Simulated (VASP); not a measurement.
# MoSe2 in VASP: a series of runs, part 2 of 2

VASP 6.6.1. Earlier steps stand in the parts before.

## 3. Single point, PBE+D3(BJ)

The input, INCAR:

```
SYSTEM = MoSe2
ALGO = Normal
DIPOL = 0.5 0.5 0.500
EDIFF = 1E-6
ENCUT = 400
GGA = PE
GGA_COMPAT = .False.
IDIPOL = 3
ISIF = 2
ISMEAR = 0
IVDW = 12
LASPH = .True.
LCHARG = .True.
LDIPOL = .True.
LELF = .True.
LREAL = .False.
LVACPOTAV = .True.
LVHAR = .True.
LWAVE = .False.
NBANDS = 20
NELM = 120
NELMDL = -8
PREC = Accurate
SIGMA = 0.02
```

The input, KPOINTS:

```
k-points
0
Gamma
  9 9 1
  0 0 0
```

The input, POSCAR:

```
MoSe2
1.0
    3.3260000000      0.0000000000      0.0000000000
   -1.6630000000      2.8804004930      0.0000000000
    0.0000000000      0.0000000000     32.6832869434
Se Mo
2 1
Direct
    0.3333333333      0.6666666667      0.4505137511
    0.3333333333      0.6666666667      0.5494634071
    0.0000000000      0.0000000000      0.4999876807
```

Potentials or basis: VASP PAW PBE potentials, release 64 (Se, Mo_sv).

On the command line:

```console
cat potpaw_PBE.64/Se/POTCAR potpaw_PBE.64/Mo_sv/POTCAR > POTCAR
mpirun -np 1 vasp_std > vasp.out
```

OUTCAR:

```text
SYSTEM = MoSe2
   EDIFF = 1E-6
   ENCUT = 400
   GGA = PE
   ISIF = 2
   ISMEAR = 0
   IVDW = 12
   LASPH = .True.
   LREAL = .False.
   NELM = 120
   NELMDL = -8
   PREC = Accurate
 IVDW          = 12

 ion  position               nearest neighbor table
   1  0.333  0.667  0.451-   3 2.51   3 2.51   3 2.51
   2  0.333  0.667  0.549-   3 2.51   3 2.51   3 2.51
   3  0.000  0.000  0.500-   1 2.51   1 2.51   1 2.51   2 2.51   2 2.51   2 2.51

  LATTYP: Found a hexagonal cell.
 ALAT       =     3.3260000000
 C/A-ratio  =     9.8266046132

  Lattice vectors:

 A1 = (   3.3260000000,   0.0000000000,   0.0000000000)
 A2 = (  -1.6630000000,   2.8804004930,   0.0000000000)
 A3 = (   0.0000000000,   0.0000000000,  32.6832869434)

Analysis of symmetry for initial positions (statically):
=====================================================================
 Subroutine PRICEL returns:
 Original cell was already a primitive cell.

 Routine SETGRP: Setting up the symmetry group for a
 hexagonal supercell.

 Subroutine GETGRP returns: Found 12 space group operations
 (whereof  6 operations were pure point group operations)
 out of a pool of 24 trial point group operations.

The static configuration has the point symmetry C_3v.
 The point group associated with its full space group is D_3h.

Analysis of symmetry for dynamics (positions and initial velocities):
=====================================================================
 Subroutine PRICEL returns:
 Original cell was already a primitive cell.

 Routine SETGRP: Setting up the symmetry group for a
 hexagonal supercell.

 Subroutine GETGRP returns: Found 12 space group operations
 (whereof  6 operations were pure point group operations)
 out of a pool of 24 trial point group operations.

The dynamic configuration has the point symmetry C_3v.
 The point group associated with its full space group is D_3h.

 Subroutine INISYM returns: Found 12 space group operations
 (whereof  6 operations are pure point group operations),
 and found     1 'primitive' translations

[... 108 lines left out ...]
   GGA     = PE    functional components
   LHFCALC =     F    Hartree Fock is set to
   AEXX    =    0.0000 exact exchange contribution
   IVDW    =    12    specifies the selected vdW correction
   LEPSILON=     F    determine dielectric tensor
   LRPA    =     F    only Hartree local field effects (RPA)
 non-spin polarized calculation
 Gauss-broadening in eV      SIGMA  =   0.02
  energy-cutoff  :      400.00
  volume of cell :      313.11
 maximum number of plane-waves:      5807
 NGX is ok and might be reduce to    24
   NGX = 11   NGY = 11   NGZ =107

 dipolmoment           0.000000      0.000000      0.000000 electrons x Angstroem

 number of electron      26.0000006 magnetization

 dipolmoment           0.000000      0.000000     -0.000416 electrons x Angstroem

 Free energy of the ion-electron system (eV)
  ---------------------------------------------------
  ext. energy  EPLUGINS =         0.00000000
  ---------------------------------------------------
  free energy    TOTEN  =       -19.94182415 eV

  energy without entropy =      -19.94182415  energy(sigma->0) =      -19.94182415

 E-fermi :  -3.1054     XC(G=0):  -2.4153

 val. band max:       -3.2288595410   @ k =   0.3333   0.3333   0.0000
 cond. band min:      -1.8643165806   @ k =   0.3333   0.3333   0.0000
 fundamental gap:      1.3645429604
 Fermi energy:        -3.1054105087

 k-point     1 :       0.0000    0.0000    0.0000
  band No.  band energies     occupation
      1     -63.9896      2.00000
      2     -38.1430      2.00000
      3     -38.0036      2.00000
      4     -38.0036      2.00000
      5     -17.4534      2.00000
      6     -16.2986      2.00000
[... 265 lines left out ...]
     19       3.8126      0.00000
     20       5.8184      0.00000

------------------------ aborting loop because EDIFF is reached ----------------------------------------

 vacuum level on the upper side and lower side of the slab       (xc-potential included)        -0.121        -0.116

 Edisp (eV)   -1.02717

 E8    (eV) :    -0.4728

  FORCE on cell =-STRESS in cart. coord.  units (eV):
  Direction    XX          YY          ZZ          XY          YZ          ZX
  --------------------------------------------------------------------------------------
  -------------------------------------------------------------------------------------
  Total      -0.22902    -0.22902     2.40517     0.00000    -0.00000     0.00000
  in kB      -1.17187    -1.17187    12.30709     0.00000    -0.00000     0.00000
  external pressure =        3.32 kB  Pullay stress =        0.00 kB

 VOLUME and BASIS-vectors are now :
 -----------------------------------------------------------------------------
  energy-cutoff  :      400.00
  volume of cell :      313.11
      direct lattice vectors                 reciprocal lattice vectors
     3.326000000  0.000000000  0.000000000     0.300661455  0.173586972  0.000000000
    -1.663000000  2.880400493  0.000000000     0.000000000  0.347173944  0.000000000
     0.000000000  0.000000000 32.683286943     0.000000000  0.000000000  0.030596678

 POSITION                                       TOTAL-FORCE (eV/Angst)
 -----------------------------------------------------------------------------------
     -0.00000      1.92027     14.72427         0.000000      0.000000     -0.782211
     -0.00000      1.92027     17.95827        -0.000000     -0.000000      0.782211
      0.00000      0.00000     16.34124         0.000000      0.000000     -0.000000
 -----------------------------------------------------------------------------------
    total drift:                                0.000000     -0.000000     -0.047316

  FREE ENERGIE OF THE ION-ELECTRON SYSTEM (eV)
  ---------------------------------------------------
  free  energy   TOTEN  =       -20.9689972969 eV

  energy  without entropy=      -20.9689972969  energy(sigma->0) =      -20.96899730

 vacuum level on the upper side and lower side of the slab         2.208         2.216
```

It took 93 s on 1 thread of Intel Xeon Platinum 8259CL at 2.50GHz (Skylake/Cascade Lake), shared host; peak memory 0.36 GiB.

What came out:

* Free energy: -20.9690 eV
* Largest force: 0.782 eV/Å
* Band gap on the k mesh: 1.36 eV
* Dispersion energy per atom: -0.342 eV
* Ionisation potential of the upper face: 5.44 eV

Forces on the atoms (eV/Å):
```
Se   0.000  0.000 -0.782
Se   0.000  0.000  0.782
Mo   0.000  0.000  0.000
```

## 4. Single point, PBE+D3(BJ)

The input, INCAR:

```
  ALGO = Normal
  DIPOL = 0.5 0.5 0.500
  EDIFF = 1E-6
  ENCUT = 400
  GGA = PE
  GGA_COMPAT = False
  IDIPOL = 3
  ISIF = 2
  ISMEAR = 0
  IVDW = 12
  LASPH = True
  LCHARG = True
  LDIPOL = True
  LELF = True
  LREAL = False
  LVACPOTAV = True
  LVHAR = True
  LWAVE = False
  NBANDS = 20
  NELM = 120
  NELMDL = -8
  PREC = Accurate
  SIGMA = 0.02
```

The input, KPOINTS:

```
k-points
0
Gamma
  9 9 1
```

The input, POSCAR:

```
MoSe2
1.0
    3.3260000000      0.0000000000      0.0000000000
   -1.6630000000      2.8804004930      0.0000000000
    0.0000000000      0.0000000000     32.6832869434
Se Mo
2 1
Direct
    0.3333333333      0.6666666667      0.4487391438
    0.3333333333      0.6666666667      0.5512380144
    0.0000000000      0.0000000000      0.4999876484
```

On the command line:

```console
cat potpaw_PBE.64/Se/POTCAR potpaw_PBE.64/Mo_sv/POTCAR > POTCAR
mpirun -np 1 vasp_std > vasp.out
```

It took 95 s on 1 thread of Intel Xeon Platinum 8259CL at 2.50GHz (Skylake/Cascade Lake), shared host; peak memory 0.36 GiB.

The run converged. Its results:

```yaml
Free_energy: -21.0007 eV
Largest_force: 0.207 eV/Å
Band_gap_on_the_k_mesh: 1.44 eV
Dispersion_energy_per_atom: -0.338 eV
Ionisation_potential_of_the_upper_face: 5.32 eV
```

Forces on the atoms (eV/Å):
```
Se   0.000  0.000  0.207
Se   0.000  0.000 -0.207
Mo   0.000  0.000  0.000
```

Levels at points of the mesh, in eV from the valence-band top:
| k point | band 11 | band 12 | band 13 | band 14 | band 15 | band 16 |
| --- | --- | --- | --- | --- | --- | --- |
| (0.00, 0.00, 0.00) | -1.14 | -1.14 | -0.26 | 2.80 | 2.80 | 3.03 |

## 5. The runs side by side

| cell | gap on the mesh (eV) | largest force (eV/Å) |
| --- | --- | --- |
| as given, atomic positions A | 1.36 | 1.42 |
| as given, atomic positions B | 1.36 | 0.78 |
| as given, atomic positions C | 1.44 | 0.21 |

Alike in all rows: task single point; level PBE+D3(BJ); potentials or basis VASP PAW PBE potentials, release 64 (Se, Mo_sv); no spin polarisation; k mesh 9 × 9 × 1; cutoff (eV) 400; smearing gaussian 0.02 eV.

Total energies depend on the potentials used, so only differences within one code and one set of settings carry meaning.
